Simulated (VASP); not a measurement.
# Rb (P6/mmm) in VASP: single point with PBEsol

Aim: the single point of Rb with PBEsol.

Program: VASP 6.6.1. These are calculated values, not measurements. Logs are shortened: lines on timing, memory, paths and dates and some standing lists are left out, and cuts for length are marked.

## Step 1: The cell of the first run

It takes space group P6/mmm (No. 191, hexagonal). The conventional cell has a = 7.058 Å, b = 7.058 Å, c = 4.214 Å, α = 90.00°, β = 90.00°, γ = 120.00°. Rb (site symmetry 6/mmm) has 14 Rb at 4.21 to 4.59 Å within 5.5 Å. Within 5.3 Å of Rb (site symmetry -6m2) lie 11 Rb at 4.07 to 4.59 Å.

This isn't the form of Rb at room conditions, which is bcc.

## Step 2: Single point, PBEsol

The input, INCAR:

```
SYSTEM = Rb
ALGO = Normal
EDIFF = 1E-7
ENCUT = 520
GGA = PS
ISIF = 2
ISMEAR = -1
LASPH = .True.
LCHARG = .False.
LREAL = .False.
LWAVE = .False.
NBANDS = 20
NELM = 100
PREC = Accurate
SIGMA = 0.05
```

The input, KPOINTS:

```
k-points
0
Gamma
  5 5 7
  0 0 0
```

The input, POSCAR:

```
Rb
1.0
    7.0580575818      0.0000000000      0.0000000000
   -3.5290287909      6.1124571672      0.0000000000
    0.0000000000      0.0000000000      4.2139317697
Rb
3
Direct
    0.0000000000      0.0000000000      0.0000000000
    0.3333333333      0.6666666667      0.5000000000
    0.6666666667      0.3333333333      0.5000000000
```

Potentials or basis: VASP PAW PBE potentials, release 64 (Rb_sv).

Run with:

```console
$ cat potpaw_PBE.64/Rb_sv/POTCAR > POTCAR
$ mpirun -np 1 vasp_std > vasp.out
```

OUTCAR:

```text
SYSTEM = Rb
   EDIFF = 1E-7
   ENCUT = 520
   GGA = PS
   ISIF = 2
   ISMEAR = -1
   LASPH = .True.
   LREAL = .False.
   NELM = 100
   PREC = Accurate

 ion  position               nearest neighbor table
   1  0.000  0.000  0.000-   2 4.59   3 4.59   2 4.59   3 4.59   2 4.59   2 4.59   3 4.59   3 4.59
                             3 4.59   3 4.59   2 4.59   2 4.59
   2  0.333  0.667  0.500-   3 4.07   3 4.07   3 4.07   1 4.59   1 4.59   1 4.59   1 4.59   1 4.59
                             1 4.59
   3  0.667  0.333  0.500-   2 4.07   2 4.07   2 4.07   1 4.59   1 4.59   1 4.59   1 4.59   1 4.59
                             1 4.59

  LATTYP: Found a hexagonal cell.
 ALAT       =     7.0580575818
 C/A-ratio  =     0.5970384516

  Lattice vectors:

 A1 = (   7.0580575818,   0.0000000000,   0.0000000000)
 A2 = (  -3.5290287909,   6.1124571672,   0.0000000000)
 A3 = (   0.0000000000,   0.0000000000,   4.2139317697)

Analysis of symmetry for initial positions (statically):
=====================================================================
 Subroutine PRICEL returns:
 Original cell was already a primitive cell.

 Routine SETGRP: Setting up the symmetry group for a
 hexagonal supercell.

 Subroutine GETGRP returns: Found 24 space group operations
 (whereof 24 operations were pure point group operations)
 out of a pool of 24 trial point group operations.

The static configuration has the point symmetry D_6h.

Analysis of symmetry for dynamics (positions and initial velocities):
=====================================================================
 Subroutine PRICEL returns:
 Original cell was already a primitive cell.

 Routine SETGRP: Setting up the symmetry group for a
 hexagonal supercell.

 Subroutine GETGRP returns: Found 24 space group operations
 (whereof 24 operations were pure point group operations)
 out of a pool of 24 trial point group operations.

The dynamic configuration has the point symmetry D_6h.

 Subroutine INISYM returns: Found 24 space group operations
 (whereof 24 operations are pure point group operations),
 and found     1 'primitive' translations

----------------------------------------------------------------------------------------

                                     Primitive cell

  volume of cell :     181.7978

  direct lattice vectors                    reciprocal lattice vectors
[... 81 lines left out ...]
   LASPH  =      T    aspherical Exc in radial PAW
   ENCUT  =  520.0 eV  38.22 Ry    6.18 a.u.  13.12 13.12  7.84*2*pi/ulx,y,z
   NELM   =    100;   NELMIN=  2; NELMDL= -5     # of ELM steps
   EDIFF  = 0.1E-06   stopping-criterion for ELM
   LREAL  =      F    real-space projection
   EDIFFG = 0.1E-05   stopping-criterion for IOM
   NSW    =      0    number of steps for IOM
   IBRION =     -1    ionic relax: 0-MD 1-quasi-New 2-CG
   NFREE  =      0    steps in history (QN), initial steepest desc. (CG)
   ISIF   =      2    stress and relaxation
   ISYM   =      2    0-nonsym 1-usesym 2-fastsym
   POTIM  = 0.5000    time-step for ionic-motion
   TEBEG  =    0.0;   TEEND  =   0.0 temperature during run
   PSTRESS=    0.0 pullay stress
   NELECT =      27.0000    total number of electrons
   NUPDOWN=      -1.0000    fix difference up-down
   EMIN   =  10.00;   EMAX   =-10.00  energy-range for DOS
   EFERMI =   0.00;   METHOD = LEGACY
   ISMEAR =    -1;   SIGMA  =   0.05  broadening in eV -4-tet -1-fermi 0-gaus
   EFERMI_NEDOS =   21; number of points for ismear=-14 and -15
   IALGO  =     38    algorithm
   IMIX   =      4    mixing-type and parameters
     AMIX     =   0.40;   BMIX     =  1.00
     AMIX_MAG =   1.60;   BMIX_MAG =  1.00
  volume/ion in A,a.u.               =      60.60       408.94
  Fermi-wavevector in a.u.,A,eV,Ry     =   0.866962  1.638320 10.226446  0.751623
  Thomas-Fermi vector in A             =   1.985427
   LORBIT       =      0    0 simple, 1 ext, 2 COOP (PROOUT), +10 PAW based schemes
   GGA     = PS    functional components
   LHFCALC =     F    Hartree Fock is set to
   AEXX    =    0.0000 exact exchange contribution
   IVDW    =     0    specifies the selected vdW correction
   LEPSILON=     F    determine dielectric tensor
   LRPA    =     F    only Hartree local field effects (RPA)
 non-spin polarized calculation
  energy-cutoff  :      520.00
  volume of cell :      181.80
 maximum number of plane-waves:      4914
 NGX is ok and might be reduce to    54

 number of electron      27.0000001 magnetization

 Free energy of the ion-electron system (eV)
  ---------------------------------------------------
  ext. energy  EPLUGINS =         0.00000000
  ---------------------------------------------------
  free energy    TOTEN  =        -2.69322889 eV

  energy without entropy =       -2.67351158  energy(sigma->0) =       -2.68337023

 E-fermi :   1.0305     XC(G=0):  -6.6477

 val. band max:        1.0188267228   @ k =   0.2000   0.2000   0.1429
 cond. band min:       1.0539863080   @ k =   0.2000   0.2000   0.1429
 fundamental gap:      0.0351595852
 Fermi energy:         1.0305273901

 k-point     1 :       0.0000    0.0000    0.0000
  band No.  band energies     occupation
      1     -27.7564      2.00000
      2     -27.7225      2.00000
      3     -27.5914      2.00000
      4     -12.0072      2.00000
      5     -12.0072      2.00000
      6     -11.8390      2.00000
[... 449 lines left out ...]
     19       3.4479      0.00000
     20       4.0171      0.00000

------------------------ aborting loop because EDIFF is reached ----------------------------------------

  FORCE on cell =-STRESS in cart. coord.  units (eV):
  Direction    XX          YY          ZZ          XY          YZ          ZX
  --------------------------------------------------------------------------------------
  -------------------------------------------------------------------------------------
  Total        2.2743850      2.2743850      2.2915873      0.0000000      0.0000000     -0.0000000
  in kB       20.0440760     20.0440760     20.1956788      0.0000000      0.0000000     -0.0000000
  external PRESSURE =      20.0946103 kB  Pullay stress =       0.0000000 kB

 VOLUME and BASIS-vectors are now :
 -----------------------------------------------------------------------------
  energy-cutoff  :      520.00
  volume of cell :      181.80
      direct lattice vectors                 reciprocal lattice vectors
     7.058057582  0.000000000  0.000000000     0.141682040  0.081800164  0.000000000
    -3.529028791  6.112457167  0.000000000     0.000000000  0.163600328  0.000000000
     0.000000000  0.000000000  4.213931770     0.000000000  0.000000000  0.237308066

 POSITION                                       TOTAL-FORCE (eV/Angst)
 -----------------------------------------------------------------------------------
      0.00000      0.00000      0.00000         0.000000      0.000000      0.000000
     -0.00000      4.07497      2.10697         0.000000      0.000000      0.000000
      3.52903      2.03749      2.10697        -0.000000      0.000000     -0.000000
 -----------------------------------------------------------------------------------
    total drift:                                0.000000      0.000000      0.000000

  FREE ENERGIE OF THE ION-ELECTRON SYSTEM (eV)
  ---------------------------------------------------
  free  energy   TOTEN  =        -2.6932288898 eV

  energy  without entropy=       -2.6735115762  energy(sigma->0) =       -2.68337023
```

OSZICAR:

```text
N       E                     dE             d eps       ncg     rms          rms(c)
DAV:   1     0.173307820139E+03    0.17331E+03   -0.11053E+04   800   0.109E+03
DAV:   2     0.130031118975E+02   -0.16030E+03   -0.15708E+03   992   0.221E+02
DAV:   3    -0.210131307558E+01   -0.15104E+02   -0.15037E+02  1240   0.633E+01
DAV:   4    -0.269424285946E+01   -0.59293E+00   -0.59120E+00  1132   0.112E+01
DAV:   5    -0.270879236659E+01   -0.14550E-01   -0.14547E-01  1076   0.161E+00    0.346E+00
DAV:   6    -0.269613605206E+01    0.12656E-01   -0.19581E-02  1208   0.713E-01    0.216E+00
DAV:   7    -0.269315592811E+01    0.29801E-02   -0.27039E-02   952   0.876E-01    0.209E-01
DAV:   8    -0.269322902923E+01   -0.73101E-04   -0.25874E-03  1160   0.284E-01    0.655E-02
DAV:   9    -0.269322689947E+01    0.21298E-05   -0.82512E-05   996   0.535E-02    0.275E-02
DAV:  10    -0.269322945157E+01   -0.25521E-05   -0.17504E-05  1192   0.293E-02    0.713E-03
DAV:  11    -0.269322898389E+01    0.46768E-06   -0.81967E-07  1060   0.597E-03    0.186E-03
DAV:  12    -0.269322886027E+01    0.12362E-06   -0.19975E-07   692   0.302E-03    0.492E-04
DAV:  13    -0.269322888976E+01   -0.29487E-07   -0.32720E-08   560   0.118E-03
   1 F= -.26932289E+01 E0= -.26833702E+01  d E =-.197173E-01
```

stdout:

```text
POSCAR found type information on POSCAR Rb
 POSCAR found :  1 types and       3 ions
 scaLAPACK will be used
 -----------------------------------------------------------------------------
|                                                                             |
|                                                                             |
|     You enforced a specific xc type in the INCAR file but a different       |
|     I HOPE YOU KNOW WHAT YOU ARE DOING!                                     |
|                                                                             |
 -----------------------------------------------------------------------------

 LDA part: xc-table for (Slater+PW92), standard interpolation
 POSCAR, INCAR and KPOINTS ok, starting setup
 FFT: planning ... GRIDC
 FFT: planning ... GRID_SOFT
 FFT: planning ... GRID
 WAVECAR not read
 entering main loop
```

Wall time 45 s (1 thread of Intel Xeon 6975P-C (Granite Rapids), shared host); peak memory 0.31 GiB.

Results:

| Quantity | Value |
| --- | --- |
| Free energy | -2.6932 eV |
| Pressure | 2.0 GPa |
| Band gap on the k mesh | zero (an odd number of electrons rules out a gap without spin polarisation) |

Caveat: the PAW data sets were made with another functional, which shifts forces and pressure a little.

The gap in the log of VASP goes by the Fermi energy; the results here count the filled bands.